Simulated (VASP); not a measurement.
ZnS, 4 atoms in the cell. The structure is hexagonal, space group P6_3mc (No. 186). Conventional cell: a = 3.811 Å, b = 3.811 Å, c = 6.234 Å, α = 90.00°, β = 90.00°, γ = 120.00°. Within 3.1 Å of Zn (site symmetry 3m) lie 4 S at 2.31 to 2.40 Å. Within 3.1 Å of S (site symmetry 3m) lie 4 Zn at 2.31 to 2.40 Å. 

```yaml
Program: VASP 6.6.1
Task: relaxation of cell and atoms
Functional: r2SCAN
Potentials_or_basis: VASP PAW PBE potentials, release 64 (Zn, S)
Cutoff: 600 eV
k_mesh: 6 × 6 × 4
Occupations: gaussian, width 0.01 eV
Spin: no spin polarisation
Target_pressure: 20 GPa
Dipole_correction: no
Further_INCAR_settings: ALGO = Normal; EDIFF = 1e-06; IBRION = 2; EDIFFG = -0.03; NSW = 80; ISIF = 3
```

Potentials or basis: VASP PAW PBE potentials, release 64 (Zn, S).

The run is started by

```bash
$ cat potpaw_PBE.64/Zn/POTCAR potpaw_PBE.64/S/POTCAR > POTCAR
$ cp INCAR.step1 INCAR
$ mpirun -np 1 vasp_std > vasp.out
$ cp INCAR.step2 INCAR
$ mpirun -np 1 vasp_std > vasp.out
```

Hardware: 1 thread of Intel(R) Xeon(R) 6975P-C (Granite Rapids) (shared host).

Problem. Estimate the wall time of this run.

Solution. It took 29 min on 1 thread of Intel(R) Xeon(R) 6975P-C (Granite Rapids), with other jobs on the host, peak memory 0.23 GiB. Counts: k points 21, ion steps 13.
